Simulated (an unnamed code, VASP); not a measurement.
## Ge: VASP beside the unnamed code

Contents of INCAR:

```
SYSTEM = Ge
PREC = Accurate
ENCUT = 600
EDIFF = 1E-6
ISMEAR = 0
SIGMA = 0.1
LREAL = .False.
LASPH = .True.
NELM = 100
ALGO = Normal
ISIF = 3
LWAVE = .False.
LCHARG = .False.
GGA = PS
IBRION = 2
NSW = 80
EDIFFG = -0.05
```

Contents of KPOINTS:

```
regular mesh
0
Gamma
  12 12 6
  0 0 0
```

POSCAR

```
Ge
1.0
    2.3868228466      0.0000000000      0.0000000000
   -1.1934114233      2.0670492195      0.0000000000
    0.0000000000      0.0000000000      3.7780126532
Ge
2
Direct
    0.3333333333      0.6666666667      0.2500000000
    0.6666666667      0.3333333333      0.7500000000
```

Input for the unnamed code:

```yaml
crystal:
  lattice:
    - [2.3868228466, 0.0, 0.0]
    - [-1.1934114233, 2.0670492195, 0.0]
    - [0.0, 0.0, 3.7780126532]
  atoms:
    - { symbol: Ge, position: [0.3333333333, 0.6666666667, 0.25] }
    - { symbol: Ge, position: [0.6666666667, 0.3333333333, 0.75] }
basis:
  ecutwfc: 420
kpoints:
  mp_grid: { grid: [12, 12, 6] }
hamiltonian:
  xc: pbesol
scf:
  occupations: { method: gaussian, width: 0.1 }
output:
  forces: true
  stress: true
  eigenvalues: true
relax:
  adjacent_minimum: "off"
  f_tol: 0.05
  max_steps: 60
  cell: { stress_tol: 0.5 }
```

Alike in both runs: task relaxation of cell and atoms; functional PBEsol; k mesh 12 × 12 × 6; occupations gaussian, width 0.1 eV; no spin polarisation.

|  | VASP | unnamed code |
| --- | --- | --- |
| version | VASP 6.6.1 | unnamed code |
| potentials or method | VASP PAW PBE potentials, release 64 (Ge_d), cutoff 600 eV | scalar-relativistic, plane waves, PAW |
| valence electrons in the cell | 28 | 28 |

|  | VASP | unnamed code | unnamed code less VASP |
| --- | --- | --- | --- |
| gap on the k mesh at the Fermi level, each at its own relaxed structure (eV) | none | none | - |
| relaxed volume (Å³/atom) | 18.23 | 18.31 | +0.080 |
| relaxed cell length with the largest relative difference (Å) | 4.775 | 4.747 | -0.0278 |

VASP's potentials were made for PBE, not for PBEsol. A gap of «none» marks a metal or a gap that the smearing closes.

Noted on VASP's run: the volume moved by over 15 %.

Time and hardware:

|  | VASP | unnamed code |
| --- | --- | --- |
| wall time | not given | 22 s |
| run on | 1 core | 1 thread |
| processor | Intel Xeon 8259CL | Arm Neoverse V2 |
| launch command | `mpirun -np 1 vasp_std > vasp.out` | `dft run input.yaml --threads 1 --pin off --max-ram 2560MiB --backend cpu --events-out ev --progress --plain --runs-dir out` |

Each run was timed once on a shared host, so it is rough. The unnamed code's time covers its whole relaxation, of 11 steps. The unnamed code was a development build.
